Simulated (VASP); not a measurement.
# GeSb4Te7 (P-3m1) in VASP: single point with PBEsol

Aim: the single point of GeSb4Te7 with PBEsol.

Program: VASP 6.6.1. These are calculated values, not measurements. Logs are shortened: lines on timing, memory, paths and dates and some standing lists are left out, and cuts for length are marked.

### 1 The cell of the first run

Symmetry: P-3m1, No. 164, trigonal system. Conventional cell: a = 4.425 Å, b = 4.425 Å, c = 24.302 Å, α = 90.00°, β = 90.00°, γ = 120.00°. Ge (site symmetry -3m) has 6 Te at 3.03 Å within 4.0 Å. Within 4.0 Å of Sb (site symmetry 3m) lie 6 Te at 3.04 to 3.20 Å. Within 4.0 Å of Sb (site symmetry 3m) lie 6 Te at 3.03 to 3.21 Å. Te (site symmetry 3m) has 3 Sb at 3.04 Å within 4.0 Å. Te (site symmetry 3m) has 3 Sb at 3.03 Å within 4.0 Å. Within 4.2 Å of Te (site symmetry 3m) lie 3 Ge at 3.03 Å and 3 Sb at 3.21 Å and 3 Te at 4.15 Å. Within 4.2 Å of Te (site symmetry -3m) lie 6 Sb at 3.20 Å.

### 2 Single point, PBEsol (equal strain along all axes, cell held: +4.0 %, then relaxed in part)

The input, INCAR:

```
  ALGO = Normal
  EDIFF = 1E-6
  ENCUT = 520
  GGA = PS
  ISIF = 2
  ISMEAR = 0
  LASPH = True
  LCHARG = True
  LELF = True
  LREAL = False
  LVHAR = True
  LWAVE = False
  NBANDS = 50
  NELM = 100
  PREC = Accurate
  SIGMA = 0.1
```

The input, KPOINTS:

```
k-points
0
Gamma
  12 12 2
```

The input, POSCAR:

```
GeSb4Te7
1.0
    4.4248261711      0.0000000000      0.0000000000
   -2.2124130855      3.8320118715      0.0000000000
    0.0000000000      0.0000000000     24.3023265933
Ge Sb Te
1 4 7
Direct
    0.0000000000      0.0000000000      0.5000000000
    0.6666666667      0.3333333333      0.9208704819
    0.3333333333      0.6666666667      0.3525307251
    0.3333333333      0.6666666667      0.0791295181
    0.6666666667      0.3333333333      0.6474692749
    0.3333333333      0.6666666667      0.8533812103
    0.6666666667      0.3333333333      0.1466187897
    0.0000000000      0.0000000000      0.7147066587
    0.6666666667      0.3333333333      0.4327357036
    0.3333333333      0.6666666667      0.5672642964
    0.0000000000      0.0000000000      0.0000000000
    0.0000000000      0.0000000000      0.2852933413
```

Potentials or basis: VASP PAW PBE potentials, release 64 (Ge_d, Sb, Te).

Launch:

```bash
> cat potpaw_PBE.64/Ge_d/POTCAR potpaw_PBE.64/Sb/POTCAR potpaw_PBE.64/Te/POTCAR > POTCAR
> mpirun -np 1 vasp_std > vasp.out
```

OUTCAR:

```text
EDIFF = 1E-6
   ENCUT = 520
   GGA = PS
   ISIF = 2
   ISMEAR = 0
   LASPH = True
   LREAL = False
   NELM = 100
   PREC = Accurate

 ion  position               nearest neighbor table
   1  0.000  0.000  0.500-   9 3.03  10 3.03  10 3.03   9 3.03   9 3.03  10 3.03
   2  0.667  0.333  0.921-   6 3.04   6 3.04   6 3.04  11 3.20  11 3.20  11 3.20
   3  0.333  0.667  0.353-  12 3.03  12 3.03  12 3.03   9 3.21   9 3.21   9 3.21
   4  0.333  0.667  0.079-   7 3.04   7 3.04   7 3.04  11 3.20  11 3.20  11 3.20
   5  0.667  0.333  0.647-   8 3.03   8 3.03   8 3.03  10 3.21  10 3.21  10 3.21
   6  0.333  0.667  0.853-   2 3.04   2 3.04   2 3.04
   7  0.667  0.333  0.147-   4 3.04   4 3.04   4 3.04
   8  0.000  0.000  0.715-   5 3.03   5 3.03   5 3.03
   9  0.667  0.333  0.433-   1 3.03   1 3.03   1 3.03   3 3.21   3 3.21   3 3.21
  10  0.333  0.667  0.567-   1 3.03   1 3.03   1 3.03   5 3.21   5 3.21   5 3.21
  11  0.000  0.000  0.000-   2 3.20   4 3.20   4 3.20   2 3.20   2 3.20   4 3.20
  12  0.000  0.000  0.285-   3 3.03   3 3.03   3 3.03

  LATTYP: Found a hexagonal cell.
 ALAT       =     4.4248261711
 C/A-ratio  =     5.4922669623

  Lattice vectors:

 A1 = (   4.4248261711,   0.0000000000,   0.0000000000)
 A2 = (  -2.2124130855,   3.8320118715,   0.0000000000)
 A3 = (   0.0000000000,   0.0000000000,  24.3023265933)

Analysis of symmetry for initial positions (statically):
=====================================================================
 Subroutine PRICEL returns:
 Original cell was already a primitive cell.

 Routine SETGRP: Setting up the symmetry group for a
 hexagonal supercell.

 Subroutine GETGRP returns: Found 12 space group operations
 (whereof 12 operations were pure point group operations)
 out of a pool of 24 trial point group operations.

The static configuration has the point symmetry D_3d.

Analysis of symmetry for dynamics (positions and initial velocities):
=====================================================================
 Subroutine PRICEL returns:
 Original cell was already a primitive cell.

 Routine SETGRP: Setting up the symmetry group for a
 hexagonal supercell.

 Subroutine GETGRP returns: Found 12 space group operations
 (whereof 12 operations were pure point group operations)
 out of a pool of 24 trial point group operations.

The dynamic configuration has the point symmetry D_3d.

 Subroutine INISYM returns: Found 12 space group operations
 (whereof 12 operations are pure point group operations),
 and found     1 'primitive' translations

----------------------------------------------------------------------------------------

                                     Primitive cell

  volume of cell :     412.0699

  direct lattice vectors                    reciprocal lattice vectors
     4.424826171  0.000000000  0.000000000     0.225997579  0.130479763  0.000000000
    -2.212413086  3.832011872  0.000000000     0.000000000  0.260959526  0.000000000
     0.000000000  0.000000000 24.302326593     0.000000000  0.000000000  0.041148324

  length of vectors
     4.424826171  4.424826171 24.302326593     0.260959526  0.260959526  0.041148324

  position of ions in fractional coordinates (direct lattice)
     0.000000000  0.000000000  0.500000000
     0.666666667  0.333333333  0.920870482
     0.333333333  0.666666667  0.352530725
     0.333333333  0.666666667  0.079129518
     0.666666667  0.333333333  0.647469275
     0.333333333  0.666666667  0.853381210
     0.666666667  0.333333333  0.146618790
     0.000000000  0.000000000  0.714706659
     0.666666667  0.333333333  0.432735704
     0.333333333  0.666666667  0.567264296
     0.000000000  0.000000000  0.000000000
     0.000000000  0.000000000  0.285293341

  ion indices of the primitive-cell ions
   primitive index   ion index
                 1           1
                 2           2
                 3           3
                 4           4
                 5           5
                 6           6
                 7           7
                 8           8
                 9           9
                10          10
                11          11
                12          12

----------------------------------------------------------------------------------------

 KPOINTS: k-points

Automatic generation of k-mesh.
 Grid dimensions read from file:
 generate k-points for:   12   12    2

 Generating k-lattice:

  Cartesian coordinates                     Fractional coordinates (reciprocal lattice)
     0.018833132  0.010873314  0.000000000     0.083333333  0.000000000  0.000000000
     0.000000000  0.021746627  0.000000000     0.000000000  0.083333333  0.000000000
     0.000000000  0.000000000  0.020574162     0.000000000  0.000000000  0.500000000

  Length of vectors
     0.021746627  0.021746627  0.020574162

  Shift w.r.t. Gamma in fractional coordinates (k-lattice)
     0.000000000  0.000000000  0.000000000

 Subroutine IBZKPT returns following result:
 ===========================================

 Found     38 irreducible k-points:

 Following reciprocal coordinates:
            Coordinates               Weight
  0.000000  0.000000  0.000000      1.000000
  0.083333  0.000000  0.000000      6.000000
  0.166667 -0.000000  0.000000      6.000000
  0.250000  0.000000  0.000000      6.000000
  0.333333  0.000000  0.000000      6.000000
  0.416667  0.000000  0.000000      6.000000
[... 16 lines left out ...]
  0.250000  0.000000  0.500000      6.000000
  0.333333  0.000000  0.500000      6.000000
 [... further k-points ...]
   k-points           NKPTS =     38   k-points in BZ     NKDIM =     38   number of bands    NBANDS=     50
   number of dos      NEDOS =    301   number of ions     NIONS =     12
   total plane-waves  NPLWV = 248832
   dimension x,y,z NGX =    36 NGY =   36 NGZ =  192
   dimension x,y,z NGXF=    72 NGYF=   72 NGZF=  384
   ions per type =               1   4   7
   NGX,Y,Z   is equivalent  to a cutoff of  13.53, 13.53, 13.13 a.u.
   NGXF,Y,Z  is equivalent  to a cutoff of  27.05, 27.05, 26.27 a.u.
 SYSTEM =  unknown system
   PREC   = accura    normal or accurate (medium, high low for compatibility)
   ISTART =      0    job   : 0-new  1-cont  2-samecut
   ICHARG =      2    charge: 1-file 2-atom 10-const
   ISPIN  =      1    spin polarized calculation?
   LNONCOLLINEAR =      F non collinear calculations
   LSORBIT =      F    spin-orbit coupling
   LASPH  =      T    aspherical Exc in radial PAW
   ENCUT  =  520.0 eV  38.22 Ry    6.18 a.u.   8.23  8.23 45.19*2*pi/ulx,y,z
   NELM   =    100;   NELMIN=  2; NELMDL= -5     # of ELM steps
   EDIFF  = 0.1E-05   stopping-criterion for ELM
   LREAL  =      F    real-space projection
   EDIFFG = 0.1E-04   stopping-criterion for IOM
   NSW    =      0    number of steps for IOM
   IBRION =     -1    ionic relax: 0-MD 1-quasi-New 2-CG
   NFREE  =      0    steps in history (QN), initial steepest desc. (CG)
   ISIF   =      2    stress and relaxation
   ISYM   =      2    0-nonsym 1-usesym 2-fastsym
   POTIM  = 0.5000    time-step for ionic-motion
   TEBEG  =    0.0;   TEEND  =   0.0 temperature during run
   PSTRESS=    0.0 pullay stress
   NELECT =      76.0000    total number of electrons
   NUPDOWN=      -1.0000    fix difference up-down
   EMIN   =  10.00;   EMAX   =-10.00  energy-range for DOS
   EFERMI =   0.00;   METHOD = LEGACY
   ISMEAR =     0;   SIGMA  =   0.10  broadening in eV -4-tet -1-fermi 0-gaus
   EFERMI_NEDOS =   21; number of points for ismear=-14 and -15
   IALGO  =     38    algorithm
   IMIX   =      4    mixing-type and parameters
     AMIX     =   0.40;   BMIX     =  1.00
     AMIX_MAG =   1.60;   BMIX_MAG =  1.00
  volume/ion in A,a.u.               =      34.34       231.73
  Fermi-wavevector in a.u.,A,eV,Ry     =   0.931871  1.760981 11.815072  0.868383
  Thomas-Fermi vector in A             =   2.058409
   LORBIT       =      0    0 simple, 1 ext, 2 COOP (PROOUT), +10 PAW based schemes
   GGA     = PS    functional components
   LHFCALC =     F    Hartree Fock is set to
   AEXX    =    0.0000 exact exchange contribution
   IVDW    =     0    specifies the selected vdW correction
   LEPSILON=     F    determine dielectric tensor
   LRPA    =     F    only Hartree local field effects (RPA)
 non-spin polarized calculation
 Gauss-broadening in eV      SIGMA  =   0.10
  energy-cutoff  :      520.00
  volume of cell :      412.07
 maximum number of plane-waves:     11152
 NGX is ok and might be reduce to    36

 number of electron      75.9999989 magnetization

 Free energy of the ion-electron system (eV)
  ---------------------------------------------------
  ext. energy  EPLUGINS =         0.00000000
  ---------------------------------------------------
  free energy    TOTEN  =       -48.79334122 eV

  energy without entropy =      -48.79311826  energy(sigma->0) =      -48.79322974

 E-fermi :   5.0627     XC(G=0):  -9.0418

 val. band max:        4.8916537084   @ k =   0.2500   0.0000   0.0000
 cond. band min:       5.1629429565   @ k =   0.0000   0.0000   0.5000
 fundamental gap:      0.2712892481
 Fermi energy:         5.0627051558

 k-point     1 :       0.0000    0.0000    0.0000
  band No.  band energies     occupation
      1     -19.5469      2.00000
      2     -19.5469      2.00000
      3     -19.5439      2.00000
      4     -19.5413      2.00000
      5     -19.5413      2.00000
      6      -7.5835      2.00000
[... 42 lines left out ...]
     49       6.9147      0.00000
     50       6.9147      0.00000
[... 1217 lines left out ...]
     49       8.1738      0.00000
     50       8.4805      0.00000

 [... further k-points ...]

------------------------ aborting loop because EDIFF is reached ----------------------------------------

  FORCE on cell =-STRESS in cart. coord.  units (eV):
  Direction    XX          YY          ZZ          XY          YZ          ZX
  --------------------------------------------------------------------------------------
  -------------------------------------------------------------------------------------
  Total       -8.7381599     -8.7381599     -3.4676822     -0.0000000      0.0000000     -0.0000000
  in kB      -33.9750149    -33.9750149    -13.4827647     -0.0000000      0.0000000     -0.0000000
  external PRESSURE =     -27.1442648 kB  Pullay stress =       0.0000000 kB

 VOLUME and BASIS-vectors are now :
 -----------------------------------------------------------------------------
  energy-cutoff  :      520.00
  volume of cell :      412.07
      direct lattice vectors                 reciprocal lattice vectors
     4.424826171  0.000000000  0.000000000     0.225997579  0.130479763  0.000000000
    -2.212413086  3.832011872  0.000000000     0.000000000  0.260959526  0.000000000
     0.000000000  0.000000000 24.302326593     0.000000000  0.000000000  0.041148324

 POSITION                                       TOTAL-FORCE (eV/Angst)
 -----------------------------------------------------------------------------------
      0.00000      0.00000     12.15116        -0.000000      0.000000      0.000000
      2.21241      1.27734     22.37930        -0.000000      0.000000      0.023266
     -0.00000      2.55467      8.56732        -0.000000      0.000000      0.022558
     -0.00000      2.55467      1.92303         0.000000     -0.000000     -0.023266
      2.21241      1.27734     15.73501         0.000000     -0.000000     -0.022558
     -0.00000      2.55467     20.73915        -0.000000      0.000000     -0.023394
      2.21241      1.27734      3.56318         0.000000     -0.000000      0.023394
      0.00000      0.00000     17.36903        -0.000000      0.000000      0.020834
      2.21241      1.27734     10.51648         0.000000      0.000000     -0.006006
     -0.00000      2.55467     13.78584        -0.000000      0.000000      0.006006
      0.00000      0.00000      0.00000        -0.000000      0.000000      0.000000
      0.00000      0.00000      6.93329         0.000000     -0.000000     -0.020834
 -----------------------------------------------------------------------------------
    total drift:                               -0.000000     -0.000000      0.000000

  FREE ENERGIE OF THE ION-ELECTRON SYSTEM (eV)
  ---------------------------------------------------
  free  energy   TOTEN  =       -48.7933412226 eV

  energy  without entropy=      -48.7931182561  energy(sigma->0) =      -48.79322974
```

Run time: 18 min. Hardware: 1 thread of Oxide Virtual Turin-like, shared host; peak memory 0.94 GiB.

Results:

| Property | Result |
| --- | --- |
| Free energy | -48.7933 eV |
| Pressure | -2.7 GPa |
| Largest force | 0.023 eV/Å |
| Band gap on the k mesh | 0.27 eV (least direct gap 0.32 eV) |

Forces on the atoms (eV/Å):
```
Ge   0.000  0.000  0.000
Sb   0.000  0.000  0.023
Sb   0.000  0.000  0.023
Sb   0.000  0.000 -0.023
Sb   0.000  0.000 -0.023
Te   0.000  0.000 -0.023
Te   0.000  0.000  0.023
Te   0.000  0.000  0.021
Te   0.000  0.000 -0.006
Te   0.000  0.000  0.006
Te   0.000  0.000  0.000
Te   0.000  0.000 -0.021
```

Caveat: the cell differs from its parent crystal (equal strain along all axes, cell held: +4.0 %, then relaxed in part); the PAW data sets were made with another functional, which shifts forces and pressure a little; spin-orbit coupling is left out, which moves the levels of the heavy elements; this functional lacks dispersion, which binds layers or chains, so the pressure and a relaxed spacing across them are unreliable. A k mesh can miss the band edges.
